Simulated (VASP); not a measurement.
# Ir2C (R-3m) in VASP: a series of runs

Ir2C is run at these levels: PBE; tasks: single point.

Everything below comes from runs of VASP 6.6.1. Logs are shortened: lines on timing, memory, paths and dates and some standing lists are left out, and cuts for length are marked.

## Step 1: The cell of the first run

The structure is trigonal, space group R-3m (No. 166). Conventional cell: a = 3.008 Å, b = 3.008 Å, c = 13.626 Å, α = 90.00°, β = 90.00°, γ = 120.00°. Within 2.7 Å of Ir (site symmetry 3m) lie 3 C at 2.07 Å. C (site symmetry -3m) has 6 Ir at 2.07 Å within 2.7 Å.

## Step 2: Single point, PBE

INCAR

```
PREC     = Accurate       # precision mode
ENCUT    = 520            # plane-wave cutoff, eV
EDIFF    = 1E-6           # SCF threshold, eV
ISMEAR   = 0              # smearing method
SIGMA    = 0.1            # smearing width, eV
LREAL    = F              # projectors in reciprocal space
LASPH    = T              # aspherical terms in the spheres
NELM     = 100            # most SCF steps
ALGO     = Normal         # electronic algorithm
ISIF     = 2              # what is computed and relaxed
LWAVE    = F              # write WAVECAR
LCHARG   = F              # write CHGCAR
GGA      = PE             # functional
NBANDS   = 18             # bands
```

KPOINTS

```
regular mesh
0
Gamma
  6 6 6
```

POSCAR

```
Ir2C
1.0
    1.5038703935      0.8682599765      4.5420732977
   -1.5038703935      0.8682599765      4.5420732977
    0.0000000000     -1.7365199530      4.5420732977
Ir C
2 1
Direct
    0.7500000000      0.7500000000      0.7500000000
    0.2500000000      0.2500000000      0.2500000000
    0.0000000000      0.0000000000      0.0000000000
```

Potentials or basis: VASP PAW PBE potentials, release 64 (Ir, C).

The run is started by

```console
$ cat potpaw_PBE.64/Ir/POTCAR potpaw_PBE.64/C/POTCAR > POTCAR
$ mpirun -np 1 vasp_std > vasp.out
```

OUTCAR:

```text
PREC = Accurate
   ENCUT = 520
   EDIFF = 1E-6
   ISMEAR = 0
   LREAL = F
   LASPH = T
   NELM = 100
   ISIF = 2
   GGA = PE

 ion  position               nearest neighbor table
   1  0.750  0.750  0.750-   3 2.07   3 2.07   3 2.07   2 2.86   2 2.86   2 2.86   2 2.86   2 2.86
                             2 2.86
   2  0.250  0.250  0.250-   3 2.07   3 2.07   3 2.07   1 2.86   1 2.86   1 2.86   1 2.86   1 2.86
                             1 2.86
   3  0.000  0.000  0.000-   1 2.07   2 2.07   1 2.07   1 2.07   2 2.07   2 2.07

  LATTYP: Found a trigonal (rhomboedric) cell.
 ALAT       =     4.8627082360
 COS(alpha) =     0.8087090651

  Lattice vectors:

 A1 = (   1.5038703935,   0.8682599765,   4.5420732977)
 A2 = (  -1.5038703935,   0.8682599765,   4.5420732977)
 A3 = (   0.0000000000,  -1.7365199530,   4.5420732977)

Analysis of symmetry for initial positions (statically):
=====================================================================
 Subroutine PRICEL returns:
 Original cell was already a primitive cell.

 Routine SETGRP: Setting up the symmetry group for a
 trigonal (rhombohedral) supercell.

 Subroutine GETGRP returns: Found 12 space group operations
 (whereof 12 operations were pure point group operations)
 out of a pool of 12 trial point group operations.

The static configuration has the point symmetry D_3d.

Analysis of symmetry for dynamics (positions and initial velocities):
=====================================================================
 Subroutine PRICEL returns:
 Original cell was already a primitive cell.

 Routine SETGRP: Setting up the symmetry group for a
 trigonal (rhombohedral) supercell.

 Subroutine GETGRP returns: Found 12 space group operations
 (whereof 12 operations were pure point group operations)
 out of a pool of 12 trial point group operations.

The dynamic configuration has the point symmetry D_3d.

 Subroutine INISYM returns: Found 12 space group operations
 (whereof 12 operations are pure point group operations),
 and found     1 'primitive' translations

----------------------------------------------------------------------------------------

                                     Primitive cell

  volume of cell :      35.5849

  direct lattice vectors                    reciprocal lattice vectors
     1.503870393  0.868259976  4.542073298     0.332475459  0.191954796  0.073387925
[... 82 lines left out ...]
   ISPIN  =      1    spin polarized calculation?
   LNONCOLLINEAR =      F non collinear calculations
   LSORBIT =      F    spin-orbit coupling
   LASPH  =      T    aspherical Exc in radial PAW
   ENCUT  =  520.0 eV  38.22 Ry    6.18 a.u.   9.04  9.04  9.04*2*pi/ulx,y,z
   NELM   =    100;   NELMIN=  2; NELMDL= -5     # of ELM steps
   EDIFF  = 0.1E-05   stopping-criterion for ELM
   LREAL  =      F    real-space projection
   EDIFFG = 0.1E-04   stopping-criterion for IOM
   NSW    =      0    number of steps for IOM
   IBRION =     -1    ionic relax: 0-MD 1-quasi-New 2-CG
   NFREE  =      0    steps in history (QN), initial steepest desc. (CG)
   ISIF   =      2    stress and relaxation
   ISYM   =      2    0-nonsym 1-usesym 2-fastsym
   POTIM  = 0.5000    time-step for ionic-motion
   TEBEG  =    0.0;   TEEND  =   0.0 temperature during run
   PSTRESS=    0.0 pullay stress
   NELECT =      22.0000    total number of electrons
   NUPDOWN=      -1.0000    fix difference up-down
   EMIN   =  10.00;   EMAX   =-10.00  energy-range for DOS
   EFERMI =   0.00;   METHOD = LEGACY
   ISMEAR =     0;   SIGMA  =   0.10  broadening in eV -4-tet -1-fermi 0-gaus
   EFERMI_NEDOS =   21; number of points for ismear=-14 and -15
   IALGO  =     38    algorithm
   IMIX   =      4    mixing-type and parameters
     AMIX     =   0.40;   BMIX     =  1.00
     AMIX_MAG =   1.60;   BMIX_MAG =  1.00
  volume/ion in A,a.u.               =      11.86        80.05
  Fermi-wavevector in a.u.,A,eV,Ry     =   1.394635  2.635478 26.463420  1.945007
  Thomas-Fermi vector in A             =   2.518165
   LORBIT       =      0    0 simple, 1 ext, 2 COOP (PROOUT), +10 PAW based schemes
   GGA     = PE    functional components
   LHFCALC =     F    Hartree Fock is set to
   AEXX    =    0.0000 exact exchange contribution
   IVDW    =     0    specifies the selected vdW correction
   LEPSILON=     F    determine dielectric tensor
   LRPA    =     F    only Hartree local field effects (RPA)
 non-spin polarized calculation
 Gauss-broadening in eV      SIGMA  =   0.10
  energy-cutoff  :      520.00
  volume of cell :       35.58
 maximum number of plane-waves:       980
   NGX = 19   NGY = 19   NGZ = 19

 number of electron      22.0000002 magnetization

 Free energy of the ion-electron system (eV)
  ---------------------------------------------------
  ext. energy  EPLUGINS =         0.00000000
  ---------------------------------------------------
  free energy    TOTEN  =       -24.41840587 eV

  energy without entropy =      -24.40480244  energy(sigma->0) =      -24.41160415

 E-fermi :   9.8896     XC(G=0): -13.5439

 val. band max:        9.8878713537   @ k =   0.5000   0.3333  -0.0000
 cond. band min:       9.9134694229   @ k =  -0.3333   0.1667   0.0000
 fundamental gap:      0.0255980691
 Fermi energy:         9.8895904466

 k-point     1 :       0.0000    0.0000    0.0000
  band No.  band energies     occupation
      1      -5.4910      2.00000
      2       0.7406      2.00000
      3       3.0373      2.00000
      4       3.0373      2.00000
      5       5.6754      2.00000
      6       5.6754      2.00000
[... 481 lines left out ...]
      5       4.2700      2.00000
      6       5.5397      2.00000
[... 10 lines left out ...]
     17      19.4161      0.00000
     18      21.1114      0.00000

 [... further k-points ...]
[... 5 lines left out ...]
  --------------------------------------------------------------------------------------
  -------------------------------------------------------------------------------------
  Total        4.7516745      4.7516745      0.8620807      0.0000000      0.0000000      0.0000000
  in kB      213.9398484    213.9398483     38.8144035      0.0000000      0.0000000      0.0000000
  external PRESSURE =     155.5647001 kB  Pullay stress =       0.0000000 kB

 VOLUME and BASIS-vectors are now :
 -----------------------------------------------------------------------------
  energy-cutoff  :      520.00
  volume of cell :       35.58
      direct lattice vectors                 reciprocal lattice vectors
     1.503870393  0.868259976  4.542073298     0.332475459  0.191954796  0.073387925
    -1.503870393  0.868259976  4.542073298    -0.332475459  0.191954796  0.073387925
     0.000000000 -1.736519953  4.542073298     0.000000000 -0.383909592  0.073387925

 POSITION                                       TOTAL-FORCE (eV/Angst)
 -----------------------------------------------------------------------------------
      0.00000      0.00000     10.21966         0.000000     -0.000000      1.280325
      0.00000      0.00000      3.40655         0.000000      0.000000     -1.280325
      0.00000      0.00000      0.00000        -0.000000      0.000000      0.000000
 -----------------------------------------------------------------------------------
    total drift:                               -0.000000      0.000000      0.000000

  FREE ENERGIE OF THE ION-ELECTRON SYSTEM (eV)
  ---------------------------------------------------
  free  energy   TOTEN  =       -24.4184058690 eV

  energy  without entropy=      -24.4048024353  energy(sigma->0) =      -24.41160415
```

stdout:

```text
POSCAR found type information on POSCAR IrC
 POSCAR found :  2 types and       3 ions
 scaLAPACK will be used
 LDA part: xc-table for (Slater+PW92), standard interpolation
 POSCAR, INCAR and KPOINTS ok, starting setup
 FFT: planning ... GRIDC
 FFT: planning ... GRID_SOFT
 FFT: planning ... GRID
 WAVECAR not read
 entering main loop
```

Run time: 16 s. Hardware: 1 thread of Intel Xeon 6975P-C (Granite Rapids), shared host; peak memory 0.21 GiB.

What came out:

```
Free energy            : -24.4184 eV
Pressure               : 15.6 GPa
Largest force          : 1.280 eV/Å
Band gap on the k mesh : zero (bands 11 and 12 overlap by 2.43 eV)
```

Forces on the atoms (eV/Å):
```
Ir   0.000  0.000  1.280
Ir   0.000  0.000 -1.280
C    0.000  0.000  0.000
```

Levels at points of the mesh, in eV from the Fermi level:
```tsv
k point	band 8	band 9	band 10	band 11	band 12	band 13	band 14	band 15
(0.00, 0.00, 0.00)	-3.17	-2.14	-2.14	-0.33	-0.33	1.16	4.17	4.17
(0.50, 0.00, 0.00)	-2.44	-0.70	-0.53	-0.47	0.35	0.93	3.78	4.62
(0.50, 0.50, 0.00)	-1.33	-0.80	-0.02	0.21	0.43	0.83	2.30	5.53
(0.50, 0.50, 0.50)	-3.58	-2.33	-2.33	-2.21	-2.21	2.27	4.60	5.03
```

Caveat: the k points lie up to 0.41 Å⁻¹ apart, too coarse for converged energies and pressures of a metal; spin-orbit coupling is left out, which moves the levels of the heavy elements; forces of over 1 eV/Å act on the atoms, so gaps and moduli don't describe the material at rest.

## Step 3: Single point, PBE

This run uses another cell than the first one, of 12.33 Å³/atom.

INCAR

```
ALGO = Normal
EDIFF = 1E-6
ENCUT = 520
GGA = PE
ISIF = 2
ISMEAR = 0
LASPH = T
LCHARG = F
LREAL = F
LWAVE = F
NBANDS = 18
NELM = 60
PREC = Accurate
SIGMA = 0.1
```

KPOINTS

```
k-points
0
Gamma
  6 6 6
```

POSCAR

```
Ir2C
1.0
    1.6128803759      0.9311969192      4.1036468594
   -1.6128803759      0.9311969192      4.1036468594
    0.0000000000     -1.8623938384      4.1036468594
Ir C
2 1
Direct
    0.7495226856      0.7495226856      0.7495226856
    0.2504773144      0.2504773144      0.2504773144
    0.0000000000      0.0000000000      0.0000000000
```

Potentials or basis: VASP PAW PBE potentials, release 64 (Ir, C).

The run is started by

```console
$ cat potpaw_PBE.64/Ir/POTCAR potpaw_PBE.64/C/POTCAR > POTCAR
$ mpirun -np 1 vasp_std > vasp.out
```

Wall time 16 s (1 thread of Intel Xeon 6975P-C (Granite Rapids), shared host); peak memory 0.21 GiB.

The run converged. Its results:

- Free energy: -24.8129 eV
- Pressure: 1.6 GPa
- Largest force: 0.085 eV/Å
- Band gap on the k mesh: zero (bands 11 and 12 overlap by 3.11 eV)

Forces on the atoms (eV/Å):
```
Ir   0.000  0.000  0.085
Ir   0.000  0.000 -0.085
C    0.000  0.000  0.000
```

Stress tensor (GPa, compression positive):
```
1.89 0.00 0.00
0.00 1.89 0.00
0.00 0.00 1.15
```

Levels at points of the mesh, in eV from the Fermi level:
```
           k point  band 9  band 10  band 11  band 12  band 13  band 14
(0.00, 0.00, 0.00)   -1.64    -1.45     0.47     0.47     1.70     3.83
(0.50, 0.00, 0.00)   -1.63    -1.35    -1.12     0.13     0.80     3.05
(0.50, 0.50, 0.00)   -1.36    -0.67    -0.48     0.91     1.33     1.70
(0.50, 0.50, 0.50)   -2.72    -2.72    -2.49    -2.49     2.62     3.92
```

Caveat: the k points lie up to 0.38 Å⁻¹ apart, too coarse for converged energies and pressures of a metal; spin-orbit coupling is left out, which moves the levels of the heavy elements.

The gap in the log of VASP goes by the Fermi energy; the results here count the filled bands.